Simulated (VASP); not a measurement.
## TiAl3: single point with PBEsol

The system is TiAl3.

```
Ti Al
1.0
     3.94834    0.00000    0.00000
     0.00000    3.94834    0.00000
     0.00000    0.00000    3.94834
Ti Al
1 3
Cartesian
  0.0144 0.0144 0.0144
  1.9742 1.9742 0.0000
  1.9742 0.0000 1.9742
  0.0000 1.9742 1.9742
```

This cell differs from its parent crystal: atom 1 (Ti) moved +0.025 Å along Cartesian [1 1 1].

```yaml
Program: VASP 6.6.1
Task: single point
Functional: PBEsol
Potentials_or_basis: VASP PAW PBE potentials, release 64 (Ti_sv, Al)
Cutoff: 520 eV
k_mesh: 12 × 12 × 12
Occupations: gaussian, width 0.15 eV
Spin: no spin polarisation
```

| Item | Value |
| --- | --- |
| Pressure | 0.1 GPa |
| Largest force | 0.232 eV/Å |
| Band gap on the k mesh | zero (an odd number of electrons rules out a gap without spin polarisation) |

Forces in eV/Å, atoms in the order of the input:
```
Ti  -0.134 -0.134 -0.134
Al   0.060  0.060  0.015
Al   0.060  0.015  0.060
Al   0.015  0.060  0.060
```

Levels at points of the mesh, in eV from the Fermi level:
| k point | band 8 | band 9 | band 10 | band 11 | band 12 | band 13 |
| --- | --- | --- | --- | --- | --- | --- |
| (0.00, 0.00, 0.00) | -2.18 | -2.18 | -2.18 | 0.14 | 0.14 | 0.14 |
| (0.50, 0.00, 0.00) | -2.29 | -2.23 | 0.39 | 0.74 | 0.74 | 0.93 |
| (0.50, 0.50, 0.00) | -5.07 | -1.28 | -1.28 | 0.62 | 0.86 | 1.09 |
| (0.50, 0.50, 0.50) | -5.02 | -3.52 | -3.52 | -3.52 | 0.17 | 1.20 |

It took 5.1 min on 1 thread of Intel(R) Xeon(R) Platinum 8375C CPU @ 2.90GHz (Ice Lake), on a shared host, peak memory 0.31 GiB.

Caveat: the cell differs from its parent crystal (atom 1 (Ti) moved +0.025 Å along Cartesian [1 1 1]); the PAW data sets were made with another functional, which shifts forces and pressure a little.
